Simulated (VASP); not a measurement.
# Cd3SO2 (I4/mmm) in VASP: single point with PBE

Aim: the single point of Cd3SO2 with PBE.

Program: VASP 6.6.1. These are calculated values, not measurements. Logs are shortened: lines on timing, memory, paths and dates and some standing lists are left out, and cuts for length are marked.

## 1. The cell of the first run

The structure is tetragonal, space group I4/mmm (No. 139). Conventional cell: a = 5.802 Å, b = 5.802 Å, c = 7.872 Å, α = 90.00°, β = 90.00°, γ = 90.00°. Within 4.2 Å of Cd (site symmetry mmm) lie 8 Cd at 2.90 to 4.10 Å and 2 S at 2.90 Å and 8 O at 3.34 to 3.69 Å. Within 3.0 Å of Cd (site symmetry 4/mmm) lie 2 O at 2.28 Å and 4 Cd at 2.90 Å. S (site symmetry 4/mmm) has 2 O at 1.65 Å within 2.2 Å. Within 2.3 Å of O (site symmetry 4mm) lie 1 S at 1.65 Å and 1 Cd at 2.28 Å.

The cell was generated, and may not be a known phase.

## 2. Single point, PBE

Contents of INCAR:

```
SYSTEM = Cd3SO2
ALGO = Normal
EDIFF = 1E-6
ENCUT = 600
GGA = PE
GGA_COMPAT = .False.
ISIF = 2
ISMEAR = 0
LASPH = .True.
LCHARG = .True.
LELF = .True.
LREAL = .False.
LVHAR = .True.
LWAVE = .False.
NBANDS = 36
NELM = 120
PREC = Accurate
SIGMA = 0.15
```

Contents of KPOINTS:

```
k-points
0
Gamma
  3 3 3
  0 0 0
```

Contents of POSCAR:

```
Cd3SO2
1.0
   -2.9011967422      2.9011967422      3.9361563320
    2.9011967422     -2.9011967422      3.9361563320
    2.9011967422      2.9011967422     -3.9361563320
Cd S O
3 1 2
Direct
    0.5000000000      0.0000000000      0.5000000000
    0.0000000000      0.5000000000      0.5000000000
    0.0000000000      0.0000000000      0.0000000000
    0.5000000000      0.5000000000      0.0000000000
    0.2898248278      0.2898248278      0.0000000000
    0.7101751722      0.7101751722      0.0000000000
```

Potentials or basis: VASP PAW PBE potentials, release 64 (Cd, S, O).

On the command line:

```console
$ cat potpaw_PBE.64/Cd/POTCAR potpaw_PBE.64/S/POTCAR potpaw_PBE.64/O/POTCAR > POTCAR
$ mpirun -np 1 vasp_std > vasp.out
```

OUTCAR:

```text
SYSTEM = Cd3SO2
   EDIFF = 1E-6
   ENCUT = 600
   GGA = PE
   ISIF = 2
   ISMEAR = 0
   LASPH = .True.
   LREAL = .False.
   NELM = 120
   PREC = Accurate

 ion  position               nearest neighbor table
   1  0.500  0.000  0.500-   3 2.90   4 2.90   4 2.90   3 2.90
   2  0.000  0.500  0.500-   3 2.90   4 2.90   3 2.90   4 2.90
   3  0.000  0.000  0.000-   5 2.28   6 2.28   1 2.90   2 2.90   2 2.90   1 2.90
   4  0.500  0.500  0.000-   5 1.65   6 1.65   1 2.90   2 2.90   1 2.90   2 2.90
   5  0.290  0.290  0.000-   4 1.65   3 2.28
   6  0.710  0.710  0.000-   4 1.65   3 2.28

  LATTYP: Found a body centered tetragonal cell.
 ALAT       =     5.8023934844
 C/A-ratio  =     1.3567354033

  Lattice vectors:

 A1 = (  -2.9011967422,   2.9011967422,   3.9361563320)
 A2 = (   2.9011967422,  -2.9011967422,   3.9361563320)
 A3 = (   2.9011967422,   2.9011967422,  -3.9361563320)

Analysis of symmetry for initial positions (statically):
=====================================================================
 Subroutine PRICEL returns:
 Original cell was already a primitive cell.

 Routine SETGRP: Setting up the symmetry group for a
 body centered tetragonal supercell.

 Subroutine GETGRP returns: Found 16 space group operations
 (whereof 16 operations were pure point group operations)
 out of a pool of 16 trial point group operations.

The static configuration has the point symmetry D_4h.

Analysis of symmetry for dynamics (positions and initial velocities):
=====================================================================
 Subroutine PRICEL returns:
 Original cell was already a primitive cell.

 Routine SETGRP: Setting up the symmetry group for a
 body centered tetragonal supercell.

 Subroutine GETGRP returns: Found 16 space group operations
 (whereof 16 operations were pure point group operations)
 out of a pool of 16 trial point group operations.

The dynamic configuration has the point symmetry D_4h.

 Subroutine INISYM returns: Found 16 space group operations
 (whereof 16 operations are pure point group operations),
 and found     1 'primitive' translations

----------------------------------------------------------------------------------------

                                     Primitive cell

  volume of cell :     132.5216

  direct lattice vectors                    reciprocal lattice vectors
    -2.901196742  2.901196742  3.936156332     0.000000000  0.172342673  0.127027475
     2.901196742 -2.901196742  3.936156332     0.172342673  0.000000000  0.127027475
     2.901196742  2.901196742 -3.936156332     0.172342673  0.172342673  0.000000000

  length of vectors
     5.685702397  5.685702397  5.685702397     0.214098053  0.214098053  0.243729345

  position of ions in fractional coordinates (direct lattice)
     0.500000000  0.000000000  0.500000000
     0.000000000  0.500000000  0.500000000
     0.000000000  0.000000000  0.000000000
     0.500000000  0.500000000  0.000000000
     0.289824828  0.289824828  0.000000000
     0.710175172  0.710175172  0.000000000

  ion indices of the primitive-cell ions
   primitive index   ion index
                 1           1
                 2           2
                 3           3
                 4           4
                 5           5
                 6           6

----------------------------------------------------------------------------------------

 KPOINTS: k-points

Automatic generation of k-mesh.
 Grid dimensions read from file:
 generate k-points for:    3    3    3

 Generating k-lattice:

  Cartesian coordinates                     Fractional coordinates (reciprocal lattice)
     0.000000000  0.057447558  0.042342492     0.333333333 -0.000000000  0.000000000
     0.057447558  0.000000000  0.042342492    -0.000000000  0.333333333  0.000000000
     0.057447558  0.057447558  0.000000000     0.000000000  0.000000000  0.333333333

  Length of vectors
     0.071366018  0.071366018  0.081243115

  Shift w.r.t. Gamma in fractional coordinates (k-lattice)
     0.000000000  0.000000000  0.000000000

 Subroutine IBZKPT returns following result:
 ===========================================

 Found      6 irreducible k-points:

 Following reciprocal coordinates:
            Coordinates               Weight
  0.000000  0.000000  0.000000      1.000000
  0.333333 -0.000000  0.000000      8.000000
  0.333333  0.333333  0.000000      8.000000
 -0.333333  0.333333  0.000000      4.000000
 -0.333333  0.333333  0.333333      4.000000
 -0.333333 -0.333333  0.333333      2.000000
   k-points           NKPTS =      6   k-points in BZ     NKDIM =      6   number of bands    NBANDS=     36
   number of dos      NEDOS =    301   number of ions     NIONS =      6
   total plane-waves  NPLWV = 110592
   dimension x,y,z NGX =    48 NGY =   48 NGZ =   48
   dimension x,y,z NGXF=    96 NGYF=   96 NGZF=   96
   ions per type =               3   1   2
   NGX,Y,Z   is equivalent  to a cutoff of  14.03, 14.03, 14.03 a.u.
   NGXF,Y,Z  is equivalent  to a cutoff of  28.07, 28.07, 28.07 a.u.
 SYSTEM =  Cd3SO2
   PREC   = accura    normal or accurate (medium, high low for compatibility)
   ISTART =      0    job   : 0-new  1-cont  2-samecut
   ICHARG =      2    charge: 1-file 2-atom 10-const
   ISPIN  =      1    spin polarized calculation?
   LNONCOLLINEAR =      F non collinear calculations
   LSORBIT =      F    spin-orbit coupling
   LASPH  =      T    aspherical Exc in radial PAW
   ENCUT  =  600.0 eV  44.10 Ry    6.64 a.u.  11.36 11.36 11.36*2*pi/ulx,y,z
   NELM   =    120;   NELMIN=  2; NELMDL= -5     # of ELM steps
   EDIFF  = 0.1E-05   stopping-criterion for ELM
   LREAL  =      F    real-space projection
   EDIFFG = 0.1E-04   stopping-criterion for IOM
   NSW    =      0    number of steps for IOM
   IBRION =     -1    ionic relax: 0-MD 1-quasi-New 2-CG
   NFREE  =      0    steps in history (QN), initial steepest desc. (CG)
   ISIF   =      2    stress and relaxation
   ISYM   =      2    0-nonsym 1-usesym 2-fastsym
   POTIM  = 0.5000    time-step for ionic-motion
   TEBEG  =    0.0;   TEEND  =   0.0 temperature during run
   PSTRESS=    0.0 pullay stress
   NELECT =      54.0000    total number of electrons
   NUPDOWN=      -1.0000    fix difference up-down
   EMIN   =  10.00;   EMAX   =-10.00  energy-range for DOS
   EFERMI =   0.00;   METHOD = LEGACY
   ISMEAR =     0;   SIGMA  =   0.15  broadening in eV -4-tet -1-fermi 0-gaus
   EFERMI_NEDOS =   21; number of points for ismear=-14 and -15
   IALGO  =     38    algorithm
   IMIX   =      4    mixing-type and parameters
     AMIX     =   0.40;   BMIX     =  1.00
     AMIX_MAG =   1.60;   BMIX_MAG =  1.00
  volume/ion in A,a.u.               =      22.09       149.05
  Fermi-wavevector in a.u.,A,eV,Ry     =   1.213698  2.293556 20.042226  1.473062
  Thomas-Fermi vector in A             =   2.349141
   LORBIT       =      0    0 simple, 1 ext, 2 COOP (PROOUT), +10 PAW based schemes
   GGA     = PE    functional components
   LHFCALC =     F    Hartree Fock is set to
   AEXX    =    0.0000 exact exchange contribution
   IVDW    =     0    specifies the selected vdW correction
   LEPSILON=     F    determine dielectric tensor
   LRPA    =     F    only Hartree local field effects (RPA)
 non-spin polarized calculation
 Gauss-broadening in eV      SIGMA  =   0.15
  energy-cutoff  :      600.00
  volume of cell :      132.52
 maximum number of plane-waves:      4440
 NGX is ok and might be reduce to    48

 number of electron      53.9999999 magnetization

 Free energy of the ion-electron system (eV)
  ---------------------------------------------------
  ext. energy  EPLUGINS =         0.00000000
  ---------------------------------------------------
  free energy    TOTEN  =       -16.40880495 eV

  energy without entropy =      -16.39094508  energy(sigma->0) =      -16.39987502

 E-fermi :   1.1572     XC(G=0):  -9.1264

 val. band max:        1.1095778500   @ k =  -0.3333  -0.3333   0.3333
 cond. band min:       1.1641934547   @ k =   0.0000   0.0000   0.0000
 fundamental gap:      0.0546156048
 Fermi energy:         1.1571693364

 k-point     1 :       0.0000    0.0000    0.0000
  band No.  band energies     occupation
      1     -18.9387      2.00000
      2     -17.7548      2.00000
      3     -10.7522      2.00000
      4      -7.8751      2.00000
      5      -7.5977      2.00000
      6      -7.4976      2.00000
[... 28 lines left out ...]
     35       8.9377      0.00000
     36       8.9694      0.00000

 k-point     2 :       0.3333   -0.0000    0.0000
  band No.  band energies     occupation
      1     -18.9096      2.00000
      2     -17.7932      2.00000
      3     -10.5479      2.00000
      4      -7.8023      2.00000
      5      -7.5164      2.00000
      6      -7.3985      2.00000
[... 28 lines left out ...]
     35       7.8316      0.00000
     36       8.9203      0.00000

 k-point     3 :       0.3333    0.3333    0.0000
  band No.  band energies     occupation
      1     -18.9006      2.00000
      2     -17.7987      2.00000
      3     -10.5155      2.00000
      4      -7.5311      2.00000
      5      -7.4990      2.00000
      6      -7.2948      2.00000
[... 28 lines left out ...]
     35       7.6365      0.00000
     36       8.4061      0.00000

 k-point     4 :      -0.3333    0.3333    0.0000
  band No.  band energies     occupation
      1     -18.9212      2.00000
      2     -17.7657      2.00000
      3     -10.6915      2.00000
      4      -7.5344      2.00000
      5      -7.3136      2.00000
      6      -7.3027      2.00000
[... 28 lines left out ...]
     35       7.3981      0.00000
     36       7.6638      0.00000

 k-point     5 :      -0.3333    0.3333    0.3333
  band No.  band energies     occupation
      1     -18.9143      2.00000
      2     -17.7754      2.00000
      3     -10.7451      2.00000
      4      -7.7865      2.00000
      5      -7.3875      2.00000
      6      -7.3221      2.00000
[... 28 lines left out ...]
     35       8.8053      0.00000
     36       8.9418      0.00000

 k-point     6 :      -0.3333   -0.3333    0.3333
  band No.  band energies     occupation
      1     -18.9025      2.00000
      2     -17.8034      2.00000
      3     -10.6065      2.00000
      4      -7.8740      2.00000
      5      -7.6890      2.00000
      6      -7.4868      2.00000
[... 28 lines left out ...]
     35       8.9177      0.00000
     36       8.9177      0.00000

------------------------ aborting loop because EDIFF is reached ----------------------------------------

  FORCE on cell =-STRESS in cart. coord.  units (eV):
  Direction    XX          YY          ZZ          XY          YZ          ZX
  --------------------------------------------------------------------------------------
  -------------------------------------------------------------------------------------
  Total        0.1836109      0.1836109      0.1573554      0.0000000     -0.0000000      0.0000000
  in kB        2.2198435      2.2198435      1.9024162      0.0000000     -0.0000000      0.0000000
  external PRESSURE =       2.1140344 kB  Pullay stress =       0.0000000 kB

 VOLUME and BASIS-vectors are now :
 -----------------------------------------------------------------------------
  energy-cutoff  :      600.00
  volume of cell :      132.52
      direct lattice vectors                 reciprocal lattice vectors
    -2.901196742  2.901196742  3.936156332     0.000000000  0.172342673  0.127027475
     2.901196742 -2.901196742  3.936156332     0.172342673  0.000000000  0.127027475
     2.901196742  2.901196742 -3.936156332     0.172342673  0.172342673  0.000000000

 POSITION                                       TOTAL-FORCE (eV/Angst)
 -----------------------------------------------------------------------------------
      0.00000      2.90120      0.00000        -0.000000     -0.000000     -0.000000
      2.90120      0.00000      0.00000        -0.000000     -0.000000      0.000000
      0.00000      0.00000      0.00000        -0.000000     -0.000000     -0.000000
      0.00000      0.00000      3.93616        -0.000000     -0.000000      0.000000
      0.00000      0.00000      2.28159        -0.000000     -0.000000      0.004575
      0.00000      0.00000      5.59072         0.000000      0.000000     -0.004575
 -----------------------------------------------------------------------------------
    total drift:                               -0.000000     -0.000000      0.000000

  FREE ENERGIE OF THE ION-ELECTRON SYSTEM (eV)
  ---------------------------------------------------
  free  energy   TOTEN  =       -16.4088049530 eV

  energy  without entropy=      -16.3909450813  energy(sigma->0) =      -16.39987502
```

Run time: 48 s. Hardware: 1 thread of Intel Xeon 8481C, shared host; peak memory 0.32 GiB.

Results:

| Quantity | Value |
| --- | --- |
| Free energy | -16.4088 eV |
| Pressure | 0.2 GPa |
| Largest force | 0.005 eV/Å |
| Band gap on the k mesh | zero (bands 27 and 28 overlap by 0.05 eV) |

Forces in eV/Å, atoms in the order of the input:
```
Cd   0.000  0.000  0.000
Cd   0.000  0.000  0.000
Cd   0.000  0.000  0.000
S    0.000  0.000  0.000
O    0.000  0.000  0.005
O    0.000  0.000 -0.005
```

Caveat: the k points lie up to 0.45 Å⁻¹ apart; semilocal functionals underestimate gaps, and a narrow one can read as zero.

The gap in the log of VASP goes by the Fermi energy; the results here count the filled bands.